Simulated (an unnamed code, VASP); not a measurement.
## One calculation of Cd, two programs

File INCAR:

```
SYSTEM = Cd
PREC = Accurate
ENCUT = 520
EDIFF = 1E-7
ISMEAR = -1
SIGMA = 0.1
LREAL = .FALSE.
LASPH = .TRUE.
NELM = 60
ALGO = Normal
ISIF = 2
LWAVE = .FALSE.
LCHARG = .FALSE.
GGA = PE
NBANDS = 19
```

The input KPOINTS:

```
regular mesh
0
G
  15 15 7
  0 0 0
```

Contents of POSCAR:

```
Cd
1.0
   -2.1849206584      1.8524714879      1.4590323050
    1.8524714879     -2.1849206584      1.4590323050
    4.1893068610      4.1893068610     -2.0679135696
Cd
2
Direct
    0.8748007456      0.1251992544      0.0000000000
    0.8751992544      0.1248007456      0.5000000000
```

Input for the unnamed code:

```yaml
crystal:
  lattice:
    - [-2.1849206584, 1.8524714879, 1.459032305]
    - [1.8524714879, -2.1849206584, 1.459032305]
    - [4.189306861, 4.189306861, -2.0679135696]
  atoms:
    - { symbol: Cd, position: [0.8748007456, 0.1251992544, 0.0] }
    - { symbol: Cd, position: [0.8751992544, 0.1248007456, 0.5] }
hamiltonian:
  xc: pbe
  pseudopotentials:
    kind: paw
    paw:
      Cd: "pseudopotentials/Cd.paw"
basis:
  ecutwfc: 420
  fft_grid_basis: typed
kpoints:
  mp_grid: { grid: [15, 15, 7], shift: [0, 0, 0] }
magnetization:
  spin_polarized: false
scf:
  occupations: { method: fermi_dirac, width: 0.1 }
  lower_state_search: "off"
output:
  stress: true
```

Alike in both runs: task single point; functional PBE; k mesh 15 × 15 × 7; occupations fermi-dirac, width 0.1 eV; no spin polarisation.

|  | VASP | unnamed code |
| --- | --- | --- |
| version | VASP 6.6.1 | unnamed code |
| potentials or method | VASP PAW PBE potentials, release 64 (Cd) | plane waves (420 eV) with PAW, scalar-relativistic |
| plane-wave cutoff (eV) | 520 | 420 |
| valence electrons in the cell | 24 | 40 |

|  | VASP | unnamed code | unnamed code less VASP |
| --- | --- | --- | --- |
| pressure (GPa) | 0.3 | 0.0 | -0.26 |
| traceless stress, the component that is largest in VASP (GPa) | 0.34 | 0.32 | -0.022 |

VASP's potentials hold 24 valence electrons a cell and the unnamed code's 40, so a difference there can come from the potentials and not from the codes.

Time and hardware:

|  | unnamed code | VASP |
| --- | --- | --- |
| wall time | 26 s | not given |
| run on | 1 thread | 1 core |
| processor | Intel Xeon Platinum 8259CL (Skylake/Cascade Lake) | AMD EPYC 9R45 (Zen 5) |
| launch command | `dft run input.yaml --threads 1 --pin off --max-ram 3584MiB --backend cpu --events-out ev --progress --plain --runs-dir out` | `mpirun -np 1 vasp_std > vasp.out` |

Each time is that of a single run on a shared host, so it is rough. A time includes anything else that the run computed. The unnamed code was a development build.
